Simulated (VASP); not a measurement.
# HfN (Fm-3m) in VASP: notebook

Runs on HfN. Level: r2SCAN. Tasks: single point.

All numbers are computed with VASP 6.6.1; they aren't measurements. Logs are shortened: lines on timing, memory, paths and dates and some standing lists are left out, and cuts for length are marked.

### 1 The cell of the first run

Symmetry: Fm-3m, No. 225, cubic system. Conventional cell: a = 4.500 Å, b = 4.500 Å, c = 4.500 Å, α = 90.00°, β = 90.00°, γ = 90.00°. Hf (site symmetry m-3m) has 6 N at 2.25 Å within 3.0 Å. N (site symmetry m-3m) has 6 Hf at 2.25 Å within 3.0 Å.

### 2 Single point, r2SCAN

POSCAR

```
HfN
1.0
    0.0000000000      2.2500000000      2.2500000000
    2.2500000000      0.0000000000      2.2500000000
    2.2500000000      2.2500000000      0.0000000000
Hf N
1 1
Direct
    0.0000000000      0.0000000000      0.0000000000
    0.5000000000      0.5000000000      0.5000000000
```

INCAR.step1

```
SYSTEM = HfN
PREC     = Accurate       ! precision mode
ENCUT    = 660            ! plane-wave cutoff, eV
ISMEAR   = 0              ! smearing method
SIGMA    = 0.1            ! smearing width, eV
LREAL    = .False.        ! projectors in reciprocal space
LASPH    = .True.         ! aspherical terms in the spheres
NELM     = 120            ! most SCF steps
NBANDS   = 14             ! bands
GGA      = PE             ! functional
ALGO     = Normal         ! electronic algorithm
EDIFF    = 1E-5           ! SCF threshold, eV
LWAVE    = .True.         ! write WAVECAR
LCHARG   = .False.        ! write CHGCAR
GGA_COMPAT= .False.
```

INCAR.step2

```
SYSTEM = HfN
PREC     = Accurate       ! precision mode
ENCUT    = 660            ! plane-wave cutoff, eV
EDIFF    = 1E-6           ! SCF threshold, eV
ISMEAR   = 0              ! smearing method
SIGMA    = 0.1            ! smearing width, eV
LREAL    = .False.        ! projectors in reciprocal space
LASPH    = .True.         ! aspherical terms in the spheres
NELM     = 120            ! most SCF steps
ALGO     = Normal         ! electronic algorithm
ISIF     = 2              ! what is computed and relaxed
LWAVE    = .False.        ! write WAVECAR
LCHARG   = .False.        ! write CHGCAR
METAGGA  = R2SCAN         ! meta-GGA
LMIXTAU  = .True.       
NBANDS   = 14             ! bands
ISTART   = 1            
GGA_COMPAT= .False.
```

KPOINTS

```
regular mesh
0
Gamma
  8 8 8
  0 0 0
```

Potentials or basis: VASP PAW PBE potentials, release 64 (Hf_pv, N).

Run with:

```
> cat potpaw_PBE.64/Hf_pv/POTCAR potpaw_PBE.64/N/POTCAR > POTCAR
> cp INCAR.step1 INCAR
> mpirun -np 1 vasp_std > vasp.out
> cp INCAR.step2 INCAR
> mpirun -np 1 vasp_std > vasp.out
```

OUTCAR:

```text
SYSTEM = HfN
   PREC = Accurate
   ENCUT = 660
   EDIFF = 1E-6
   ISMEAR = 0
   LREAL = .False.
   LASPH = .True.
   NELM = 120
   ISIF = 2
   METAGGA = R2SCAN
   ISTART = 1

 ion  position               nearest neighbor table
   1  0.000  0.000  0.000-   2 2.25   2 2.25   2 2.25   2 2.25   2 2.25   2 2.25
   2  0.500  0.500  0.500-   1 2.25   1 2.25   1 2.25   1 2.25   1 2.25   1 2.25

  LATTYP: Found a face centered cubic cell.
 ALAT       =     4.5000000000

  Lattice vectors:

 A1 = (   0.0000000000,   2.2500000000,   2.2500000000)
 A2 = (   2.2500000000,   0.0000000000,   2.2500000000)
 A3 = (   2.2500000000,   2.2500000000,   0.0000000000)

Analysis of symmetry for initial positions (statically):
=====================================================================
 Subroutine PRICEL returns:
 Original cell was already a primitive cell.

 Routine SETGRP: Setting up the symmetry group for a
 face centered cubic supercell.

 Subroutine GETGRP returns: Found 48 space group operations
 (whereof 48 operations were pure point group operations)
 out of a pool of 48 trial point group operations.

The static configuration has the point symmetry O_h .

Analysis of symmetry for dynamics (positions and initial velocities):
=====================================================================
 Subroutine PRICEL returns:
 Original cell was already a primitive cell.

 Routine SETGRP: Setting up the symmetry group for a
 face centered cubic supercell.

 Subroutine GETGRP returns: Found 48 space group operations
 (whereof 48 operations were pure point group operations)
 out of a pool of 48 trial point group operations.

The dynamic configuration has the point symmetry O_h .

 Subroutine INISYM returns: Found 48 space group operations
 (whereof 48 operations are pure point group operations),
 and found     1 'primitive' translations

----------------------------------------------------------------------------------------

                                     Primitive cell

  volume of cell :      22.7812

  direct lattice vectors                    reciprocal lattice vectors
     0.000000000  2.250000000  2.250000000    -0.222222222  0.222222222  0.222222222
     2.250000000  0.000000000  2.250000000     0.222222222 -0.222222222  0.222222222
     2.250000000  2.250000000  0.000000000     0.222222222  0.222222222 -0.222222222

  length of vectors
     3.181980515  3.181980515  3.181980515     0.384900179  0.384900179  0.384900179

  position of ions in fractional coordinates (direct lattice)
[... 90 lines left out ...]
   NELECT =      15.0000    total number of electrons
   NUPDOWN=      -1.0000    fix difference up-down
   EMIN   =  10.00;   EMAX   =-10.00  energy-range for DOS
   EFERMI =   0.00;   METHOD = LEGACY
   ISMEAR =     0;   SIGMA  =   0.10  broadening in eV -4-tet -1-fermi 0-gaus
   EFERMI_NEDOS =   21; number of points for ismear=-14 and -15
   IALGO  =     38    algorithm
   IMIX   =      4    mixing-type and parameters
     AMIX     =   0.40;   BMIX     =  1.00
     AMIX_MAG =   1.60;   BMIX_MAG =  1.00
  volume/ion in A,a.u.               =      11.39        76.87
  Fermi-wavevector in a.u.,A,eV,Ry     =   1.424228  2.691400 27.598388  2.028424
  Thomas-Fermi vector in A             =   2.544741
   LORBIT       =      0    0 simple, 1 ext, 2 COOP (PROOUT), +10 PAW based schemes
   METAGGA = R2SCAN    functional components
   LHFCALC =     F    Hartree Fock is set to
   AEXX    =    0.0000 exact exchange contribution
   IVDW    =     0    specifies the selected vdW correction
   LEPSILON=     F    determine dielectric tensor
   LRPA    =     F    only Hartree local field effects (RPA)
 non-spin polarized calculation
 Gauss-broadening in eV      SIGMA  =   0.10
  energy-cutoff  :      660.00
  volume of cell :       22.78
 maximum number of plane-waves:       893
   NGX = 13   NGY = 13   NGZ = 13

 number of electron      15.0000002 magnetization

 Free energy of the ion-electron system (eV)
  ---------------------------------------------------
  ext. energy  EPLUGINS =         0.00000000
  ---------------------------------------------------
  free energy    TOTEN  =       -58.22077628 eV

  energy without entropy =      -58.21709649  energy(sigma->0) =      -58.21893639

 E-fermi :   8.6381     XC(G=0): -13.6358

 val. band max:        8.6063246019   @ k =   0.1250   0.0000   0.0000
 cond. band min:       8.6489309686   @ k =   0.3750   0.1250   0.0000
 fundamental gap:      0.0426063667
 Fermi energy:         8.6381390153

 k-point     1 :       0.0000    0.0000    0.0000
  band No.  band energies     occupation
      1     -23.8613      2.00000
      2     -23.8613      2.00000
      3     -23.8613      2.00000
      4     -10.1292      2.00000
      5       5.2056      2.00000
      6       5.2056      2.00000
      7       5.2056      2.00000
      8       8.2943      2.00000
      9       8.2943      2.00000
     10       8.2943      2.00000
     11      10.6738      0.00000
     12      10.6738      0.00000
     13      10.8158      0.00000
     14      18.6919      0.00000
[... 377 lines left out ...]
      1     -24.7071      2.00000
      2     -24.1959      2.00000
      3     -24.0321      2.00000
      4      -7.9309      2.00000
      5       0.4023      2.00000
      6       2.3716      2.00000
      7       2.4305      2.00000
      8      10.3465      0.00000
      9      10.7984      0.00000
     10      13.1486      0.00000
     11      15.2789      0.00000
     12      16.7547      0.00000
     13      18.4174      0.00000
     14      19.6561      0.00000

 [... further k-points ...]

------------------------ aborting loop because EDIFF is reached ----------------------------------------

  FORCE on cell =-STRESS in cart. coord.  units (eV):
  Direction    XX          YY          ZZ          XY          YZ          ZX
  --------------------------------------------------------------------------------------
  -------------------------------------------------------------------------------------
  Total        0.3529811      0.3529811      0.3529811     -0.0000000     -0.0000000      0.0000000
  in kB       24.8247241     24.8247241     24.8247241     -0.0000000     -0.0000000      0.0000000
  external PRESSURE =      24.8247241 kB  Pullay stress =       0.0000000 kB

 VOLUME and BASIS-vectors are now :
 -----------------------------------------------------------------------------
  energy-cutoff  :      660.00
  volume of cell :       22.78
      direct lattice vectors                 reciprocal lattice vectors
     0.000000000  2.250000000  2.250000000    -0.222222222  0.222222222  0.222222222
     2.250000000  0.000000000  2.250000000     0.222222222 -0.222222222  0.222222222
     2.250000000  2.250000000  0.000000000     0.222222222  0.222222222 -0.222222222

 POSITION                                       TOTAL-FORCE (eV/Angst)
 -----------------------------------------------------------------------------------
      0.00000      0.00000      0.00000         0.000000      0.000000      0.000000
      2.25000      2.25000      2.25000        -0.000000     -0.000000     -0.000000
 -----------------------------------------------------------------------------------
    total drift:                                0.000000      0.000000      0.000000

  FREE ENERGIE OF THE ION-ELECTRON SYSTEM (eV)
  ---------------------------------------------------
  free  energy   TOTEN  =       -58.2207762774 eV

  energy  without entropy=      -58.2170964928  energy(sigma->0) =      -58.21893639
```

Run time: 55 s. Hardware: 1 thread of Intel Xeon 8259CL, shared host; peak memory 0.17 GiB.

What came out:

* Free energy: -58.2208 eV
* Pressure: 2.5 GPa
* Band gap on the k mesh: zero (an odd number of electrons rules out a gap without spin polarisation)

Caveat: the PAW data sets were made with another functional, which shifts forces and pressure a little; spin-orbit coupling is left out, which moves the levels of the heavy elements; an odd number of electrons without spin polarisation forces a metal; a magnetic or distorted state may lie lower.

### 3 Single point, r2SCAN

This run uses another cell than the first one, of 11.59 Å³/atom.

POSCAR

```
HfN
1.0
    0.0000000000      2.2629030713      2.2629030713
    2.2629030713      0.0000000000      2.2629030713
    2.2629030713      2.2629030713      0.0000000000
Hf N
1 1
Direct
    0.0000000000      0.0000000000      0.0000000000
    0.5000000000      0.5000000000      0.5000000000
```

INCAR.step1

```
PREC = Accurate
ENCUT = 660
ISMEAR = 0
SIGMA = 0.1
LREAL = False
LASPH = True
NELM = 120
NBANDS = 14
GGA = PE
ALGO = Normal
EDIFF = 1E-5
LWAVE = True
LCHARG = False
GGA_COMPAT = False
```

INCAR.step2

```
PREC = Accurate
ENCUT = 660
EDIFF = 1E-6
ISMEAR = 0
SIGMA = 0.1
LREAL = False
LASPH = True
NELM = 120
ALGO = Normal
ISIF = 2
LWAVE = False
LCHARG = False
METAGGA = R2SCAN
LMIXTAU = True
NBANDS = 14
ISTART = 1
GGA_COMPAT = False
```

KPOINTS

```
regular mesh
0
Gamma
  16 16 16
```

Potentials or basis: VASP PAW PBE potentials, release 64 (Hf_pv, N).

Run with:

```
> cat potpaw_PBE.64/Hf_pv/POTCAR potpaw_PBE.64/N/POTCAR > POTCAR
> cp INCAR.step1 INCAR
> mpirun -np 1 vasp_std > vasp.out
> cp INCAR.step2 INCAR
> mpirun -np 1 vasp_std > vasp.out
```

It took 4.2 min on 1 thread of Intel Xeon 8259CL, shared host; peak memory 0.22 GiB.

It converged, with:

| Quantity | Value |
| --- | --- |
| Free energy | -58.2372 eV |
| Pressure | -2.7 GPa |
| Band gap on the k mesh | zero (an odd number of electrons rules out a gap without spin polarisation) |

Levels at points of the mesh, in eV from the Fermi level:
```
           k point  band 5  band 6  band 7  band 8  band 9  band 10  band 11  band 12
(0.00, 0.00, 0.00)   -3.42   -3.42   -3.42   -0.34   -0.34    -0.34     2.00     2.00
(0.50, 0.00, 0.00)   -9.31   -6.62   -6.62    3.36    3.75     3.75     4.58     9.01
(0.50, 0.50, 0.00)   -5.94   -4.13   -4.13   -3.87    4.11     5.52     5.52     5.74
```

Caveat: the PAW data sets were made with another functional, which shifts forces and pressure a little; spin-orbit coupling is left out, which moves the levels of the heavy elements; an odd number of electrons without spin polarisation forces a metal; a magnetic or distorted state may lie lower.

The gap in the log of VASP goes by the Fermi energy; the results here count the filled bands.